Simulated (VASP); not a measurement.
# CoOF6 (R-3) in VASP: notebook, part 2 of 3

VASP 6.6.1.

## (3) Single point, r2SCAN

Input file POSCAR:

```
CoOF6
1.0
    5.2827090000      0.0000000000      0.0000000000
   -2.6413550000      4.5749650000      0.0000000000
   -2.6413550000      1.5249880000      4.5043840000
Co O F
1 1 6
Direct
    0.0000000000      0.0000000000      0.0000000000
    0.5000000000      0.5000000000      0.5000000000
    0.1680000000      0.2490000000      0.2520000000
    0.7510000000      0.6670000000      0.2520000000
    0.3330000000      0.8320000000      0.2520000000
    0.8320000000      0.7510000000      0.7480000000
    0.2490000000      0.3330000000      0.7480000000
    0.6670000000      0.1680000000      0.7480000000
```

Input file INCAR.step1:

```
PREC     = Accurate       # precision mode
ENCUT    = 520            # plane-wave cutoff, eV
ISMEAR   = 0              # smearing method
SIGMA    = 0.0118         # smearing width, eV
LREAL    = F              # projectors in reciprocal space
LASPH    = T              # aspherical terms in the spheres
NELM     = 100            # most SCF steps
NBANDS   = 38             # bands
ISYM     = 0            
GGA      = PE             # functional
ALGO     = Normal         # electronic algorithm
EDIFF    = 1E-4           # SCF threshold, eV
LWAVE    = T              # write WAVECAR
LCHARG   = F              # write CHGCAR
```

Input file INCAR.step2:

```
PREC     = Accurate       # precision mode
ENCUT    = 520            # plane-wave cutoff, eV
EDIFF    = 1E-6           # SCF threshold, eV
ISMEAR   = 0              # smearing method
SIGMA    = 0.0118         # smearing width, eV
LREAL    = F              # projectors in reciprocal space
LASPH    = T              # aspherical terms in the spheres
NELM     = 100            # most SCF steps
ALGO     = Normal         # electronic algorithm
ISIF     = 2              # what is computed and relaxed
LWAVE    = F              # write WAVECAR
LCHARG   = F              # write CHGCAR
METAGGA  = R2SCAN         # meta-GGA
LMIXTAU  = T            
NBANDS   = 38             # bands
ISYM     = 0            
ISTART   = 1
```

Input file KPOINTS:

```
Automatic mesh
0
Gamma
  4 4 4
  0.5 0.5 0.5
```

Potentials or basis: VASP PAW PBE potentials, release 64 (Co, O, F).

The run is started by

```console
$ cat potpaw_PBE.64/Co/POTCAR potpaw_PBE.64/O/POTCAR potpaw_PBE.64/F/POTCAR > POTCAR
$ cp INCAR.step1 INCAR
$ mpirun -np 1 vasp_std > vasp.out
$ cp INCAR.step2 INCAR
$ mpirun -np 1 vasp_std > vasp.out
```

OUTCAR:

```text
PREC = Accurate
   ENCUT = 520
   EDIFF = 1E-6
   ISMEAR = 0
   LREAL = F
   LASPH = T
   NELM = 100
   ISIF = 2
   METAGGA = R2SCAN
   ISYM = 0
   ISTART = 1

 ion  position               nearest neighbor table
   1  0.000  0.000  0.000-   5 1.95   8 1.95   7 1.95   4 1.95   3 1.95   6 1.95
   2  0.500  0.500  0.500-
   3  0.168  0.249  0.252-   1 1.95
   4  0.751  0.667  0.252-   1 1.95
   5  0.333  0.832  0.252-   1 1.95
   6  0.832  0.751  0.748-   1 1.95
   7  0.249  0.333  0.748-   1 1.95
   8  0.667  0.168  0.748-   1 1.95

IMPORTANT INFORMATION: All symmetrisations will be switched off!
NOSYMM: (Re-)initialisation of all symmetry stuff for point group C_1.

----------------------------------------------------------------------------------------

                                     Primitive cell

  volume of cell :     108.8629

  direct lattice vectors                    reciprocal lattice vectors
     5.282709000  0.000000000  0.000000000     0.189296817  0.109290474  0.074002002
    -2.641355000  4.574965000  0.000000000     0.000000000  0.218580907 -0.074001964
    -2.641355000  1.524988000  4.504384000     0.000000000  0.000000000  0.222005939

  length of vectors
     5.282709000  5.282713411  5.439836381     0.230768258  0.230768073  0.222005939

  position of ions in fractional coordinates (direct lattice)
     0.000000000  0.000000000  0.000000000
     0.500000000  0.500000000  0.500000000
     0.168000000  0.249000000  0.252000000
     0.751000000  0.667000000  0.252000000
     0.333000000  0.832000000  0.252000000
     0.832000000  0.751000000  0.748000000
     0.249000000  0.333000000  0.748000000
     0.667000000  0.168000000  0.748000000

  ion indices of the primitive-cell ions
   primitive index   ion index
                 1           1
                 2           2
                 3           3
                 4           4
                 5           5
                 6           6
                 7           7
                 8           8

----------------------------------------------------------------------------------------

 KPOINTS: Automatic mesh

Automatic generation of k-mesh.
 Grid dimensions read from file:
 generate k-points for:    4    4    4

 Generating k-lattice:

  Cartesian coordinates                     Fractional coordinates (reciprocal lattice)
     0.047324204  0.027322619  0.018500500     0.250000000  0.000000000  0.000000000
     0.000000000  0.054645227 -0.018500491     0.000000000  0.250000000  0.000000000
     0.000000000  0.000000000  0.055501485     0.000000000  0.000000000  0.250000000

  Length of vectors
     0.057692065  0.057692018  0.055501485

  Shift w.r.t. Gamma in fractional coordinates (k-lattice)
     0.500000000  0.500000000  0.500000000

 Subroutine IBZKPT returns following result:
 ===========================================

 Found     96 irreducible k-points:

 Following reciprocal coordinates:
            Coordinates               Weight
  0.125000  0.125000  0.125000      2.000000
  0.125000  0.125000 -0.125000      2.000000
 -0.250000  0.125000  0.250000      2.000000
 -0.250000  0.125000 -0.000000      2.000000
  0.125000 -0.250000  0.000000      2.000000
  0.125000 -0.250000 -0.250000      2.000000
[... 16 lines left out ...]
  0.375000  0.125000 -0.125000      2.000000
  0.500000  0.125000  0.250000      2.000000
 [... further k-points ...]
   k-points           NKPTS =     96   k-points in BZ     NKDIM =     96   number of bands    NBANDS=     38
   number of dos      NEDOS =    301   number of ions     NIONS =      8
   total plane-waves  NPLWV =  64000
   dimension x,y,z NGX =    40 NGY =   40 NGZ =   40
   dimension x,y,z NGXF=    80 NGYF=   80 NGZF=   80
   ions per type =               1   1   6
   NGX,Y,Z   is equivalent  to a cutoff of  12.59, 12.59, 12.22 a.u.
   NGXF,Y,Z  is equivalent  to a cutoff of  25.18, 25.18, 24.45 a.u.
 SYSTEM =  unknown system
   PREC   = accura    normal or accurate (medium, high low for compatibility)
   ISTART =      1    job   : 0-new  1-cont  2-samecut
   ICHARG =      0    charge: 1-file 2-atom 10-const
   ISPIN  =      1    spin polarized calculation?
   LNONCOLLINEAR =      F non collinear calculations
   LSORBIT =      F    spin-orbit coupling
   LASPH  =      T    aspherical Exc in radial PAW
   ENCUT  =  520.0 eV  38.22 Ry    6.18 a.u.   9.82  9.82 10.11*2*pi/ulx,y,z
   NELM   =    100;   NELMIN=  2; NELMDL=  0     # of ELM steps
   EDIFF  = 0.1E-05   stopping-criterion for ELM
   LREAL  =      F    real-space projection
   EDIFFG = 0.1E-04   stopping-criterion for IOM
   NSW    =      0    number of steps for IOM
   IBRION =     -1    ionic relax: 0-MD 1-quasi-New 2-CG
   NFREE  =      0    steps in history (QN), initial steepest desc. (CG)
   ISIF   =      2    stress and relaxation
   ISYM   =      0    0-nonsym 1-usesym 2-fastsym
   POTIM  = 0.5000    time-step for ionic-motion
   TEBEG  =    0.0;   TEEND  =   0.0 temperature during run
   PSTRESS=    0.0 pullay stress
   NELECT =      57.0000    total number of electrons
   NUPDOWN=      -1.0000    fix difference up-down
   EMIN   =  10.00;   EMAX   =-10.00  energy-range for DOS
   EFERMI =   0.00;   METHOD = LEGACY
   ISMEAR =     0;   SIGMA  =   0.01  broadening in eV -4-tet -1-fermi 0-gaus
   EFERMI_NEDOS =   21; number of points for ismear=-14 and -15
   IALGO  =     38    algorithm
   IMIX   =      4    mixing-type and parameters
     AMIX     =   0.40;   BMIX     =  1.00
     AMIX_MAG =   1.60;   BMIX_MAG =  1.00
  volume/ion in A,a.u.               =      13.61        91.83
  Fermi-wavevector in a.u.,A,eV,Ry     =   1.319491  2.493477 23.688518  1.741057
  Thomas-Fermi vector in A             =   2.449385
   LORBIT       =      0    0 simple, 1 ext, 2 COOP (PROOUT), +10 PAW based schemes
   METAGGA = R2SCAN    functional components
   LHFCALC =     F    Hartree Fock is set to
   AEXX    =    0.0000 exact exchange contribution
   IVDW    =     0    specifies the selected vdW correction
   LEPSILON=     F    determine dielectric tensor
   LRPA    =     F    only Hartree local field effects (RPA)
 non-spin polarized calculation
 Gauss-broadening in eV      SIGMA  =   0.01
  energy-cutoff  :      520.00
  volume of cell :      108.86
 maximum number of plane-waves:      2948
   NGX = 19   NGY = 19   NGZ = 21

 number of electron      56.9999985 magnetization

 Free energy of the ion-electron system (eV)
  ---------------------------------------------------
  ext. energy  EPLUGINS =         0.00000000
  ---------------------------------------------------
  free energy    TOTEN  =       -41.00601303 eV

  energy without entropy =      -41.00503203  energy(sigma->0) =      -41.00552253

 E-fermi :  -3.3778     XC(G=0):  -9.1973

 val. band max:       -3.3787178838   @ k =   0.3750   0.3750   0.3750
 cond. band min:      -3.3768415898   @ k =   0.2500  -0.3750  -0.2500
 fundamental gap:      0.0018762940
 Fermi energy:        -3.3778000259

 k-point     1 :       0.1250    0.1250    0.1250
  band No.  band energies     occupation
      1     -26.4746      2.00000
      2     -25.6434      2.00000
      3     -25.5419      2.00000
      4     -25.5265      2.00000
      5     -25.4114      2.00000
      6     -25.3820      2.00000
[... 30 lines left out ...]
     37      11.6567      0.00000
     38      11.9480      0.00000

 k-point     2 :       0.1250    0.1250   -0.1250
  band No.  band energies     occupation
      1     -26.4747      2.00000
      2     -25.6407      2.00000
      3     -25.5452      2.00000
      4     -25.5265      2.00000
      5     -25.4144      2.00000
      6     -25.3783      2.00000
[... 30 lines left out ...]
     37      11.7695      0.00000
     38      11.9979      0.00000
[... 859 lines left out ...]
     37      11.3972      0.00000
     38      12.0704      0.00000

 k-point    24 :       0.5000    0.1250    0.2500
  band No.  band energies     occupation
      1     -26.3274      2.00000
      2     -25.7946      2.00000
      3     -25.5552      2.00000
      4     -25.5179      2.00000
      5     -25.4387      2.00000
      6     -25.3931      2.00000
[... 30 lines left out ...]
     37      11.2005      0.00000
     38      12.2171      0.00000

 [... further k-points ...]

------------------------ aborting loop because EDIFF is reached ----------------------------------------

  FORCE on cell =-STRESS in cart. coord.  units (eV):
  Direction    XX          YY          ZZ          XY          YZ          ZX
  --------------------------------------------------------------------------------------
  -------------------------------------------------------------------------------------
  Total       -9.3182152     -9.3186238    -10.2259912     -0.0001888      0.0001061      0.0000568
  in kB     -137.1397803   -137.1457927   -150.4998698     -0.0027780      0.0015615      0.0008359
  external PRESSURE =    -141.5951476 kB  Pullay stress =       0.0000000 kB

 VOLUME and BASIS-vectors are now :
 -----------------------------------------------------------------------------
  energy-cutoff  :      520.00
  volume of cell :      108.86
      direct lattice vectors                 reciprocal lattice vectors
     5.282709000  0.000000000  0.000000000     0.189296817  0.109290474  0.074002002
    -2.641355000  4.574965000  0.000000000     0.000000000  0.218580907 -0.074001964
    -2.641355000  1.524988000  4.504384000     0.000000000  0.000000000  0.222005939

 POSITION                                       TOTAL-FORCE (eV/Angst)
 -----------------------------------------------------------------------------------
      0.00000      0.00000      0.00000         0.000004      0.000001     -0.000010
     -0.00000      3.04998      2.25219         0.000008      0.000002      0.000005
     -0.43582      1.52346      1.13510         0.182090     -1.013540     -0.798614
      1.53991      3.43580      1.13510         0.786608      0.664466     -0.798563
     -1.10409      4.19067      1.13510        -0.968803      0.348953     -0.798594
      0.43582      4.57649      3.36928        -0.182100      1.013547      0.798617
     -1.53991      2.66415      3.36928        -0.786610     -0.664482      0.798569
      1.10409      1.90929      3.36928         0.968802     -0.348948      0.798591
 -----------------------------------------------------------------------------------
    total drift:                               -0.000002     -0.000001      0.000001

  FREE ENERGIE OF THE ION-ELECTRON SYSTEM (eV)
  ---------------------------------------------------
  free  energy   TOTEN  =       -41.0060130345 eV

  energy  without entropy=      -41.0050320255  energy(sigma->0) =      -41.00552253
```

Wall time 26 min (1 thread of Intel Xeon Platinum 8259CL at 2.50GHz (Skylake/Cascade Lake), shared host); peak memory 0.48 GiB.

Results:

| Property | Result |
| --- | --- |
| Free energy | -41.0060 eV |
| Pressure | -14.2 GPa |
| Largest force | 1.303 eV/Å |
| Band gap on the k mesh | zero (an odd number of electrons rules out a gap without spin polarisation) |

Forces on the atoms (eV/Å):
```
Co   0.000  0.000  0.000
O    0.000  0.000  0.000
F    0.182 -1.014 -0.799
F    0.787  0.664 -0.799
F   -0.969  0.349 -0.799
F   -0.182  1.014  0.799
F   -0.787 -0.664  0.799
F    0.969 -0.349  0.799
```

Stress tensor (GPa, compression positive):
```
-13.71   0.00   0.00
  0.00 -13.71   0.00
  0.00   0.00 -15.05
```

Levels at points of the mesh, in eV from the Fermi level:
```tsv
k point	band 24	band 25	band 26	band 27	band 28	band 29	band 30	band 31	band 32	band 33
(0.12, 0.12, 0.12)	-1.23	-1.20	-0.57	-0.50	-0.39	-0.07	0.31	0.32	1.83	2.14
```

Caveat: the k points lie up to 0.36 Å⁻¹ apart, too coarse for converged energies and pressures of a metal; the PAW data sets were made with another functional, which shifts forces and pressure a little; an odd number of electrons without spin polarisation forces a metal; a magnetic or distorted state may lie lower; the run has no spin polarisation; semilocal functionals often make such compounds metallic where correlation or magnetic order opens a gap, which also shifts bond lengths. With open d or f shells a metallic result of r2SCAN can be an artefact of self-interaction; +U or a hybrid may open a gap.

## (4) Single point, r2SCAN+U

POSCAR is that of step 3.

Input file INCAR.step1:

```
SYSTEM = CoOF6
  PREC = Accurate
  ENCUT = 520
  ISMEAR = 0
  SIGMA = 0.0118
  LREAL = .False.
  LASPH = .True.
  NELM = 150
  LMAXMIX = 4
  LDAU = .True.
  LDAUTYPE = 2
  LDAUL = 2 -1 -1
  LDAUU = 5 0 0
  LDAUJ = 0 0 0
  NBANDS = 38
  GGA = PE
  ALGO = Normal
  EDIFF = 1E-4
  LWAVE = .True.
  LCHARG = .False.
```

Input file INCAR.step2:

```
SYSTEM = CoOF6
  PREC = Accurate
  ENCUT = 520
  EDIFF = 1E-6
  ISMEAR = 0
  SIGMA = 0.0118
  LREAL = .False.
  LASPH = .True.
  NELM = 150
  ALGO = Normal
  ISIF = 2
  LWAVE = .False.
  LCHARG = .True.
  LMAXMIX = 4
  LDAU = .True.
  LDAUTYPE = 2
  LDAUL = 2 -1 -1
  LDAUU = 5 0 0
  LDAUJ = 0 0 0
  LDAUPRINT = 1
  METAGGA = R2SCAN
  LMIXTAU = .True.
  LELF = .True.
  LVHAR = .True.
  NBANDS = 38
  ISTART = 1
```

Input file KPOINTS:

```
regular mesh
0
Gamma
  5 5 5
  0 0 0
```

The run is started by

```console
$ cat potpaw_PBE.64/Co/POTCAR potpaw_PBE.64/O/POTCAR potpaw_PBE.64/F/POTCAR > POTCAR
$ cp INCAR.step1 INCAR
$ mpirun -np 1 vasp_std > vasp.out
$ cp INCAR.step2 INCAR
$ mpirun -np 1 vasp_std > vasp.out
```

Wall time 10 min (1 thread of Intel Xeon Platinum 8259CL at 2.50GHz (Skylake/Cascade Lake), shared host); peak memory 0.3 GiB.

The run converged. Its results:

```yaml
Free_energy: -37.9971 eV
Pressure: -12.4 GPa
Largest_force: 0.567 eV/Å
Band_gap_on_the_k_mesh: zero (an odd number of electrons rules out a gap without spin polarisation)
```

Forces on the atoms (eV/Å):
```
Co   0.000  0.000  0.000
O    0.000  0.000  0.000
F    0.053 -0.436 -0.359
F    0.351  0.264 -0.359
F   -0.404  0.172 -0.359
F   -0.053  0.436  0.359
F   -0.351 -0.264  0.359
F    0.404 -0.172  0.359
```

Stress tensor (GPa, compression positive):
```
-11.92   0.00   0.00
  0.00 -11.92   0.00
  0.00   0.00 -13.39
```

Levels at points of the mesh, in eV from the Fermi level:
| k point | band 26 | band 27 | band 28 | band 29 | band 30 | band 31 |
| --- | --- | --- | --- | --- | --- | --- |
| (0.00, 0.00, 0.00) | -1.02 | -0.94 | -0.94 | 0.26 | 0.26 | 0.35 |

Eigenvalues of the final occupation matrices:
| site | spin | trace | eigenvalues |
| --- | --- | --- | --- |
| site 1 d | 1 | 3.50 | 0.28 0.28 0.98 0.98 0.98 |
| site 1 d | 2 | 3.50 | 0.28 0.28 0.98 0.98 0.98 |

Caveat: the cell stands under tension; the PAW data sets were made with another functional, which shifts forces and pressure a little; an odd number of electrons without spin polarisation forces a metal; a magnetic or distorted state may lie lower; the run has no spin polarisation; U without spin polarisation on a metal has little footing. Spin polarisation is off, so any magnetic state and its effect on volume and gap are missing.

(Continued in part 3 of 3.)

The gap in the log of VASP goes by the Fermi energy; the results here count the filled bands.